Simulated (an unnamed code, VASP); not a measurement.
One calculation of ZnCu2SnS4, two programs

```
Cu Zn Sn S
1.0
    -2.76007    2.76007    5.51742
     2.76007   -2.76007    5.51742
     2.76007    2.76007   -5.51742
Cu Zn Sn S
2 1 1 4
Direct
  0.00000 0.00000 0.00000
  0.75000 0.25000 0.50000
  0.25000 0.75000 0.50000
  0.50000 0.50000 0.00000
  0.10658 0.62870 0.99354
  0.37130 0.36484 0.47788
  0.63516 0.11304 0.00646
  0.88696 0.89342 0.52212
```

Alike in both runs: task single point; functional r2SCAN; k mesh 6 × 6 × 6; no spin polarisation.

|  | VASP | unnamed code |
| --- | --- | --- |
| version | VASP 6.6.1 | unnamed code |
| potentials or method | VASP PAW PBE potentials, release 64 (Cu, Zn, Sn_d, S) | plane waves, PAW |
| plane-wave cutoff (eV) | 520 | 500 |
| occupations | gaussian, width 0.01 eV | fixed |
| valence electrons in the cell | 72 | 88 |

```csv
,VASP,unnamed code,unnamed code less VASP
gap on the k mesh at the Fermi level (eV),0.27,0.25,-0.021
pressure (GPa),-4.1,-4.0,+0.02
rms of the force components (eV/Å),0.063,0.056,-0.0073
```

VASP's potentials were made for PBE, not for r2SCAN. Atom by atom the forces differ by 0.007 eV/Å (rms over components). VASP's potentials hold 72 valence electrons a cell and the unnamed code's 88, so a difference there can come from the potentials and not from the codes.

Run times:

|  | VASP | unnamed code |
| --- | --- | --- |
| wall time | not given | 33 s |
| run on | 1 core | 2 threads |
| processor | Intel Xeon Platinum 8488C (Sapphire Rapids) | Arm Neoverse V2 |
| launch command | `mpirun -np 1 vasp_std > vasp.out` | `dft run input.yaml --threads 2 --pin off --max-ram 3686MiB --backend cpu --events-out ev --progress --plain --runs-dir out` |

Each time is that of a single run on a shared host, so it is rough. A time includes anything else that the run computed. The unnamed code was a development build. These times show the scale of the cost.
